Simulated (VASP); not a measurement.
# Al2InAs3 in VASP: further runs, part 2 of 2

VASP 6.6.1.

## (4) Relaxation of shape and atoms at fixed volume, PBE (22.35 Å³/atom)

The input, INCAR:

```
SYSTEM = Al2InAs3
PREC = Accurate
ENCUT = 600
EDIFF = 1E-7
ISMEAR = 0
SIGMA = 0.02
LREAL = .FALSE.
LASPH = .TRUE.
NELM = 100
ALGO = Normal
ISIF = 4
LWAVE = .FALSE.
LCHARG = .FALSE.
GGA = PE
IBRION = 2
NSW = 50
EDIFFG = -0.01
```

The input, KPOINTS:

```
regular mesh
0
G
  6 6 4
  0 0 0
```

The input, POSCAR:

```
Al2InAs3
1.0
    3.9804490305      0.0000000000      0.0000000000
   -1.9902245153      3.4471699789      0.0000000000
    0.0000000000      0.0000000000      9.7728353385
Al In As
2 1 3
Direct
    0.0000000000      0.0000000000      0.0079984084
    0.6666666667      0.3333333333      0.3275204485
    0.3333333333      0.6666666667      0.6632355292
    0.0000000000      0.0000000000      0.7660306013
    0.3333333333      0.6666666667      0.4020237772
    0.6666666667      0.3333333333      0.0831912352
```

Potentials or basis: VASP PAW PBE potentials, release 64 (Al, In_d, As).

Run with:

```sh
$ cat potpaw_PBE.64/Al/POTCAR potpaw_PBE.64/In_d/POTCAR potpaw_PBE.64/As/POTCAR > POTCAR
$ mpirun -np 1 vasp_std > vasp.out
```

OUTCAR:

```text
SYSTEM = Al2InAs3
   PREC = Accurate
   ENCUT = 600
   EDIFF = 1E-7
   ISMEAR = 0
   LREAL = .FALSE.
   LASPH = .TRUE.
   NELM = 100
   ISIF = 4
   GGA = PE
   IBRION = 2
   NSW = 50
   EDIFFG = -0.01

 ion  position               nearest neighbor table
   1  0.000  0.000  0.008-   4 2.36   6 2.41   6 2.41   6 2.41
   2  0.667  0.333  0.328-   6 2.39   5 2.41   5 2.41   5 2.41
   3  0.333  0.667  0.663-   4 2.51   4 2.51   4 2.51   5 2.55
   4  0.000  0.000  0.766-   1 2.36   3 2.51   3 2.51   3 2.51
   5  0.333  0.667  0.402-   2 2.41   2 2.41   2 2.41   3 2.55
   6  0.667  0.333  0.083-   2 2.39   1 2.41   1 2.41   1 2.41

  LATTYP: Found a hexagonal cell.
 ALAT       =     3.9804490305
 C/A-ratio  =     2.4552092650

  Lattice vectors:

 A1 = (   3.9804490305,   0.0000000000,   0.0000000000)
 A2 = (  -1.9902245153,   3.4471699789,   0.0000000000)
 A3 = (   0.0000000000,   0.0000000000,   9.7728353385)

Analysis of symmetry for initial positions (statically):
=====================================================================
 Subroutine PRICEL returns:
 Original cell was already a primitive cell.

 Routine SETGRP: Setting up the symmetry group for a
 hexagonal supercell.

 Subroutine GETGRP returns: Found  6 space group operations
 (whereof  6 operations were pure point group operations)
 out of a pool of 24 trial point group operations.

The static configuration has the point symmetry C_3v.

Analysis of symmetry for dynamics (positions and initial velocities):
=====================================================================
 Subroutine PRICEL returns:
 Original cell was already a primitive cell.

 Routine SETGRP: Setting up the symmetry group for a
 hexagonal supercell.

 Subroutine GETGRP returns: Found  6 space group operations
 (whereof  6 operations were pure point group operations)
 out of a pool of 24 trial point group operations.

The dynamic configuration has the point symmetry C_3v.

 Subroutine INISYM returns: Found  6 space group operations
 (whereof  6 operations are pure point group operations),
 and found     1 'primitive' translations

----------------------------------------------------------------------------------------

                                     Primitive cell

  volume of cell :     134.0959

  direct lattice vectors                    reciprocal lattice vectors
     3.980449030  0.000000000  0.000000000     0.251227937  0.145046517  0.000000000
    -1.990224515  3.447169979  0.000000000     0.000000000  0.290093035  0.000000000
     0.000000000  0.000000000  9.772835339     0.000000000  0.000000000  0.102324450

  length of vectors
     3.980449030  3.980449031  9.772835339     0.290093035  0.290093035  0.102324450

  position of ions in fractional coordinates (direct lattice)
     0.000000000  0.000000000  0.007998408
     0.666666667  0.333333333  0.327520449
     0.333333333  0.666666667  0.663235529
     0.000000000  0.000000000  0.766030601
     0.333333333  0.666666667  0.402023777
     0.666666667  0.333333333  0.083191235

  ion indices of the primitive-cell ions
   primitive index   ion index
                 1           1
                 2           2
                 3           3
                 4           4
                 5           5
                 6           6

----------------------------------------------------------------------------------------

 KPOINTS: regular mesh

Automatic generation of k-mesh.
 Grid dimensions read from file:
 generate k-points for:    6    6    4

 Generating k-lattice:

  Cartesian coordinates                     Fractional coordinates (reciprocal lattice)
     0.041871323  0.024174420  0.000000000     0.166666667  0.000000000  0.000000000
     0.000000000  0.048348839  0.000000000     0.000000000  0.166666667  0.000000000
     0.000000000  0.000000000  0.025581112     0.000000000  0.000000000  0.250000000

  Length of vectors
     0.048348839  0.048348839  0.025581112

  Shift w.r.t. Gamma in fractional coordinates (k-lattice)
     0.000000000  0.000000000  0.000000000

 Subroutine IBZKPT returns following result:
 ===========================================

 Found     24 irreducible k-points:

 Following reciprocal coordinates:
            Coordinates               Weight
  0.000000  0.000000  0.000000      1.000000
  0.166667  0.000000  0.000000      6.000000
  0.333333 -0.000000  0.000000      6.000000
  0.500000 -0.000000  0.000000      3.000000
  0.166667  0.166667  0.000000      6.000000
  0.333333  0.166667  0.000000     12.000000
[... 16 lines left out ...]
  0.333333  0.166667  0.500000     12.000000
  0.333333  0.333333  0.500000      2.000000
   k-points           NKPTS =     24   k-points in BZ     NKDIM =     24   number of bands    NBANDS=     21
   number of dos      NEDOS =    301   number of ions     NIONS =      6
   total plane-waves  NPLWV =  81920
   dimension x,y,z NGX =    32 NGY =   32 NGZ =   80
   dimension x,y,z NGXF=    64 NGYF=   64 NGZF=  160
   ions per type =               2   1   3
   NGX,Y,Z   is equivalent  to a cutoff of  13.36, 13.36, 13.61 a.u.
   NGXF,Y,Z  is equivalent  to a cutoff of  26.73, 26.73, 27.22 a.u.
 SYSTEM =  Al2InAs3
   PREC   = accura    normal or accurate (medium, high low for compatibility)
   ISTART =      0    job   : 0-new  1-cont  2-samecut
   ICHARG =      2    charge: 1-file 2-atom 10-const
   ISPIN  =      1    spin polarized calculation?
   LNONCOLLINEAR =      F non collinear calculations
   LSORBIT =      F    spin-orbit coupling
   LASPH  =      T    aspherical Exc in radial PAW
   ENCUT  =  600.0 eV  44.10 Ry    6.64 a.u.   7.95  7.95 19.52*2*pi/ulx,y,z
   NELM   =    100;   NELMIN=  2; NELMDL= -5     # of ELM steps
   EDIFF  = 0.1E-06   stopping-criterion for ELM
   LREAL  =      F    real-space projection
   EDIFFG = -.1E-01   stopping-criterion for IOM
   NSW    =     50    number of steps for IOM
   IBRION =      2    ionic relax: 0-MD 1-quasi-New 2-CG
   NFREE  =      1    steps in history (QN), initial steepest desc. (CG)
   ISIF   =      4    stress and relaxation
   ISYM   =      2    0-nonsym 1-usesym 2-fastsym
   POTIM  = 0.5000    time-step for ionic-motion
   TEBEG  =    0.0;   TEEND  =   0.0 temperature during run
   PSTRESS=    0.0 pullay stress
   NELECT =      34.0000    total number of electrons
   NUPDOWN=      -1.0000    fix difference up-down
   EMIN   =  10.00;   EMAX   =-10.00  energy-range for DOS
   EFERMI =   0.00;   METHOD = LEGACY
   ISMEAR =     0;   SIGMA  =   0.02  broadening in eV -4-tet -1-fermi 0-gaus
   EFERMI_NEDOS =   21; number of points for ismear=-14 and -15
   IALGO  =     38    algorithm
   IMIX   =      4    mixing-type and parameters
     AMIX     =   0.40;   BMIX     =  1.00
     AMIX_MAG =   1.60;   BMIX_MAG =  1.00
  volume/ion in A,a.u.               =      22.35       150.82
  Fermi-wavevector in a.u.,A,eV,Ry     =   1.036166  1.958070 14.607760  1.073640
  Thomas-Fermi vector in A             =   2.170544
   LORBIT       =      0    0 simple, 1 ext, 2 COOP (PROOUT), +10 PAW based schemes
   GGA     = PE    functional components
   LHFCALC =     F    Hartree Fock is set to
   AEXX    =    0.0000 exact exchange contribution
   IVDW    =     0    specifies the selected vdW correction
   LEPSILON=     F    determine dielectric tensor
   LRPA    =     F    only Hartree local field effects (RPA)
 conjugate gradient relaxation of ions
 non-spin polarized calculation
 Gauss-broadening in eV      SIGMA  =   0.02
  energy-cutoff  :      600.00
  volume of cell :      134.10
 maximum number of plane-waves:      4510
   NGX = 15   NGY = 15   NGZ = 39

--------------------------------------- Ionic step        1  -------------------------------------------

 number of electron      33.9999999 magnetization

 Free energy of the ion-electron system (eV)
  ---------------------------------------------------
  ext. energy  EPLUGINS =         0.00000000
  ---------------------------------------------------
  free energy    TOTEN  =       -25.78816860 eV

  energy without entropy =      -25.78816860  energy(sigma->0) =      -25.78816860

------------------------ aborting loop because EDIFF is reached ----------------------------------------

  FORCE on cell =-STRESS in cart. coord.  units (eV):
  Direction    XX          YY          ZZ          XY          YZ          ZX
  --------------------------------------------------------------------------------------
  -------------------------------------------------------------------------------------
  Total        8.6994749      8.6994749      8.7526871     -0.0000000     -0.0000000      0.0000000
  in kB      103.9413315    103.9413315    104.5771103     -0.0000000     -0.0000000      0.0000000
  external PRESSURE =     104.1532577 kB  Pullay stress =       0.0000000 kB
[... 225 lines left out ...]
  energy  without entropy=      -25.7886409087  energy(sigma->0) =      -25.78864091

--------------------------------------- Ionic step        7  -------------------------------------------

 number of electron      33.9999999 magnetization

 Free energy of the ion-electron system (eV)
  ---------------------------------------------------
  ext. energy  EPLUGINS =         0.00000000
  ---------------------------------------------------
  free energy    TOTEN  =       -25.78865277 eV

  energy without entropy =      -25.78865277  energy(sigma->0) =      -25.78865277

 E-fermi :   5.4300     XC(G=0):  -9.4231

 val. band max:        5.3052765577   @ k =   0.0000   0.0000   0.0000
 cond. band min:       6.1636337834   @ k =   0.5000  -0.0000   0.0000
 fundamental gap:      0.8583572257
 Fermi energy:         5.4299909832

 k-point     1 :       0.0000    0.0000    0.0000
  band No.  band energies     occupation
      1      -9.3341      2.00000
      2      -9.2263      2.00000
      3      -9.2263      2.00000
      4      -9.0722      2.00000
      5      -9.0722      2.00000
      6      -7.4564      2.00000
[... 598 lines left out ...]
  FREE ENERGIE OF THE ION-ELECTRON SYSTEM (eV)
  ---------------------------------------------------
  free  energy   TOTEN  =       -25.7886527728 eV

  energy  without entropy=      -25.7886527728  energy(sigma->0) =      -25.78865277

 reached required accuracy - stopping structural energy minimisation
```

It took 2.1 min on 1 thread of Intel Xeon 6975P-C (Granite Rapids), shared host; peak memory 0.33 GiB.

What came out:

| Item | Value |
| --- | --- |
| Free energy | -25.7887 eV |
| Energy gained by relaxing | 0.1 meV/atom |
| Ionic steps | 7 |
| Pressure after relaxing | 10.4 GPa |
| Band gap on the k mesh | 0.86 eV (least direct gap 1.38 eV) |

Forces in eV/Å, atoms in the order of the input:
```
Al   0.000  0.000 -0.002
Al   0.000  0.000  0.002
In   0.000  0.000  0.003
As   0.000  0.000  0.000
As   0.000  0.000 -0.002
As   0.000  0.000 -0.001
```

Step by step:
| step | energy change (eV) | largest force (eV/Å) | pressure (GPa) | volume (Å³) |
| --- | --- | --- | --- | --- |
| 1 | 0.0000 | 0.0735 | 10.42 | 134.10 |
| 2 | -0.0004 | 0.0213 | 10.39 | 134.10 |
| 3 | -0.0004 | 0.0281 | 10.39 | 134.10 |
| 4 | -0.0005 | 0.0183 | 10.38 | 134.10 |
| 5 | -0.0005 | 0.0170 | 10.38 | 134.10 |
| 6 | -0.0005 | 0.0121 | 10.37 | 134.10 |
| 7 | -0.0005 | 0.0026 | 10.38 | 134.10 |

Final structure:
```xyz
6
Lattice="3.9799 0.0000 0.0000 -1.9899 3.4467 0.0000 0.0000 0.0000 9.7757" Properties=species:S:1:pos:R:3 pbc="T T T"
Al    0.0000    0.0000    0.0831
Al    1.9899    1.1489    3.2030
In    0.0000    2.2978    6.4775
As    0.0000    0.0000    7.4926
As    0.0000    2.2978    3.9263
As    1.9899    1.1489    0.8129
```

Caveat: spin-orbit coupling is left out, which moves the levels of the heavy elements.

## (5) Relaxation of shape and atoms at fixed volume, PBE (23.11 Å³/atom)

The input, INCAR:

```
PREC = Accurate
ENCUT = 600
EDIFF = 1E-6
ISMEAR = 0
SIGMA = 0.02
LREAL = F
LASPH = T
NELM = 80
ALGO = Normal
ISIF = 4
LWAVE = F
LCHARG = F
GGA = PE
IBRION = 2
NSW = 50
EDIFFG = -0.01
```

The input, KPOINTS:

```
Automatic mesh
0
Gamma
  6 6 4
```

The input, POSCAR:

```
Al2InAs3
1.0
    4.0257672869      0.0000000000      0.0000000000
   -2.0128836435      3.4864167402      0.0000000000
    0.0000000000      0.0000000000      9.8797533610
Al In As
2 1 3
Direct
    0.0000000000      0.0000000000      0.0075472828
    0.6666666667      0.3333333333      0.3274148202
    0.3333333333      0.6666666667      0.6638342220
    0.0000000000      0.0000000000      0.7655960436
    0.3333333333      0.6666666667      0.4024042358
    0.6666666667      0.3333333333      0.0832033955
```

Potentials or basis: VASP PAW PBE potentials, release 64 (Al, In_d, As).

Run with:

```sh
$ cat potpaw_PBE.64/Al/POTCAR potpaw_PBE.64/In_d/POTCAR potpaw_PBE.64/As/POTCAR > POTCAR
$ mpirun -np 1 vasp_std > vasp.out
```

OUTCAR:

```text
PREC = Accurate
   ENCUT = 600
   EDIFF = 1E-6
   ISMEAR = 0
   LREAL = F
   LASPH = T
   NELM = 80
   ISIF = 4
   GGA = PE
   IBRION = 2
   NSW = 50
   EDIFFG = -0.01

 ion  position               nearest neighbor table
   1  0.000  0.000  0.008-   4 2.39   6 2.44   6 2.44   6 2.44
   2  0.667  0.333  0.327-   6 2.41   5 2.44   5 2.44   5 2.44
   3  0.333  0.667  0.664-   4 2.53   4 2.53   4 2.53   5 2.58
   4  0.000  0.000  0.766-   1 2.39   3 2.53   3 2.53   3 2.53
   5  0.333  0.667  0.402-   2 2.44   2 2.44   2 2.44   3 2.58
   6  0.667  0.333  0.083-   2 2.41   1 2.44   1 2.44   1 2.44

  LATTYP: Found a hexagonal cell.
 ALAT       =     4.0257672869
 C/A-ratio  =     2.4541292770

  Lattice vectors:
[... 193 lines left out ...]
  --------------------------------------------------------------------------------------
  -------------------------------------------------------------------------------------
  Total        6.1972942      6.1972942      6.2496207     -0.0000000     -0.0000000      0.0000000
  in kB       71.6042212     71.6042212     72.2088073     -0.0000000     -0.0000000      0.0000000
  external PRESSURE =      71.8057499 kB  Pullay stress =       0.0000000 kB
[... 227 lines left out ...]
--------------------------------------- Ionic step        7  -------------------------------------------

 number of electron      34.0000004 magnetization

 Free energy of the ion-electron system (eV)
  ---------------------------------------------------
  ext. energy  EPLUGINS =         0.00000000
  ---------------------------------------------------
  free energy    TOTEN  =       -26.03754802 eV

  energy without entropy =      -26.03754802  energy(sigma->0) =      -26.03754802

 E-fermi :   5.0696     XC(G=0):  -9.2828

 val. band max:        4.9448002298   @ k =   0.0000   0.0000   0.0000
 cond. band min:       5.9070762303   @ k =   0.5000   0.0000   0.0000
 fundamental gap:      0.9622760005
 Fermi energy:         5.0696185461

 k-point     1 :       0.0000    0.0000    0.0000
  band No.  band energies     occupation
      1      -9.5904      2.00000
      2      -9.5006      2.00000
      3      -9.5006      2.00000
      4      -9.3578      2.00000
      5      -9.3578      2.00000
      6      -7.5677      2.00000
[... 598 lines left out ...]
  FREE ENERGIE OF THE ION-ELECTRON SYSTEM (eV)
  ---------------------------------------------------
  free  energy   TOTEN  =       -26.0375480170 eV

  energy  without entropy=      -26.0375480170  energy(sigma->0) =      -26.03754802

 reached required accuracy - stopping structural energy minimisation
```

OSZICAR:

```text
N       E                     dE             d eps       ncg     rms          rms(c)
DAV:   1     0.238463569751E+03    0.23846E+03   -0.15061E+04  1008   0.166E+03
DAV:   2     0.365921641056E+01   -0.23480E+03   -0.22600E+03  1039   0.356E+02
DAV:   3    -0.256097005079E+02   -0.29269E+02   -0.27879E+02  1315   0.117E+02
DAV:   4    -0.268091620527E+02   -0.11995E+01   -0.11949E+01  1216   0.237E+01
[... 37 lines left out ...]
       N       E                     dE             d eps       ncg     rms          rms(c)
DAV:   1    -0.260375634466E+02   -0.19509E-04   -0.19494E-03  1189   0.271E-01    0.271E-02
DAV:   2    -0.260375559593E+02    0.74873E-05   -0.10891E-04  1238   0.906E-02    0.138E-02
DAV:   3    -0.260375489361E+02    0.70232E-05   -0.12761E-05  1313   0.361E-02    0.595E-03
DAV:   4    -0.260375480170E+02    0.91908E-06   -0.41563E-06  1191   0.179E-02
   7 F= -.26037548E+02 E0= -.26037548E+02  d E =-.355849E-05
```

CONTCAR:

```text
Al2InAs3
   1.00000000000000
     4.0248033680513915   -0.0000000000172103   -0.0000000000000000
    -2.0124016840905883    3.4855819620105892    0.0000000000000000
    -0.0000000000000000   -0.0000000000000000    9.8844862236676931
  Al              In              As
     2     1     3
Direct
     1.0000000000000000    0.0000000000000000    0.0080260646317345
     0.6666666667000030    0.3333333332999970    0.3275491043892134
     0.3333333332999970    0.6666666667000030    0.6632337041545213
     1.0000000000000000    0.0000000000000000    0.7659661780680332
     0.3333333332999970    0.6666666667000030    0.4020361606740282
     0.6666666667000030    0.3333333332999970    0.0831887879824606

  0.00000000E+00  0.00000000E+00  0.00000000E+00
  0.00000000E+00  0.00000000E+00  0.00000000E+00
  0.00000000E+00  0.00000000E+00  0.00000000E+00
  0.00000000E+00  0.00000000E+00  0.00000000E+00
  0.00000000E+00  0.00000000E+00  0.00000000E+00
  0.00000000E+00  0.00000000E+00  0.00000000E+00
```

Run time: 1.8 min. Hardware: 1 thread of Intel Xeon 6975P-C (Granite Rapids), shared host; peak memory 0.33 GiB.

What came out:

* Free energy: -26.0375 eV
* Energy gained by relaxing: 0.1 meV/atom
* Ionic steps: 7
* Pressure after relaxing: 7.1 GPa
* Largest force after relaxing: 0.008 eV/Å
* Band gap on the k mesh: 0.96 eV (least direct gap 1.19 eV)

Forces on the atoms (eV/Å):
```
Al   0.000  0.000 -0.008
Al   0.000  0.000 -0.001
In   0.000  0.000 -0.003
As   0.000  0.000  0.005
As   0.000  0.000  0.005
As   0.000  0.000  0.001
```

Step by step:
```csv
step,energy change (eV),largest force (eV/Å),pressure (GPa),volume (Å³)
1,0.0000,0.0670,7.18,138.67
2,-0.0003,0.0210,7.16,138.67
3,-0.0003,0.0226,7.15,138.67
4,-0.0004,0.0140,7.16,138.67
5,-0.0004,0.0115,7.15,138.67
6,-0.0004,0.0111,7.15,138.67
7,-0.0004,0.0078,7.15,138.67
```

Final structure:
```
Al In As
1.0
     4.02480    0.00000    0.00000
    -2.01240    3.48558    0.00000
     0.00000    0.00000    9.88449
Al In As
2 1 3
Direct
  0.00000 0.00000 0.00803
  0.66667 0.33333 0.32755
  0.33333 0.66667 0.66323
  0.00000 0.00000 0.76597
  0.33333 0.66667 0.40204
  0.66667 0.33333 0.08319
```

Levels at points of the mesh, in eV from the valence-band top:
| k point | band 13 | band 14 | band 15 | band 16 | band 17 | band 18 | band 19 | band 20 | band 21 |
| --- | --- | --- | --- | --- | --- | --- | --- | --- | --- |
| (0.00, 0.00, 0.00) | -1.09 | -1.09 | -0.43 | 0.00 | 0.00 | 1.19 | 1.55 | 2.05 | 3.77 |
| (0.50, 0.00, 0.00) | -2.75 | -2.66 | -2.56 | -1.94 | -1.39 | 0.96 | 1.76 | 2.31 | 2.78 |
| (0.00, 0.00, 0.50) | -1.49 | -0.98 | -0.98 | -0.09 | -0.09 | 1.50 | 2.01 | 2.39 | 3.99 |
| (0.50, 0.00, 0.50) | -3.29 | -2.68 | -2.27 | -1.30 | -1.12 | 1.32 | 1.46 | 2.06 | 3.20 |

Caveat: spin-orbit coupling is left out, which moves the levels of the heavy elements.

## (6) The runs side by side

```tsv
task	cell	k mesh	cutoff (eV)	smearing	gap on the mesh (eV)	pressure (GPa)	largest force (eV/Å)
single point	a = 4.173, b = 7.169, c = 10.177 Å, angles 90.3, 90.0, 89.9°, 12 atoms, atomic positions A	4 × 2 × 2	520	gaussian 0.1 eV	0.63	0.1	0.02
single point	a = 4.155, b = 7.197, c = 10.190 Å, 12 atoms, atomic positions B	4 × 2 × 2	520	gaussian 0.1 eV	0.65	0.1	0.04
relaxation of shape and atoms at fixed volume	relaxed from a = 3.980, b = 3.980, c = 9.773 Å, angles 90.0, 90.0, 120.0°, 6 atoms, atomic positions C	6 × 6 × 4	600	gaussian 0.02 eV	0.86	10.4	-
relaxation of shape and atoms at fixed volume	relaxed from a = 4.026, b = 4.026, c = 9.880 Å, angles 90.0, 90.0, 120.0°, 6 atoms, atomic positions D	6 × 6 × 4	600	gaussian 0.02 eV	0.96	7.1	0.01
```

Alike in all rows: level PBE; potentials or basis VASP PAW PBE potentials, release 64 (Al, In_d, As); no spin polarisation.

Caveats: some runs use coarse meshes; spin-orbit coupling is left out, which moves the levels of the heavy elements; semilocal functionals underestimate gaps, and a narrow one can read as zero (at least some runs).

Absolute energies hang on the potentials; compare differences alone.
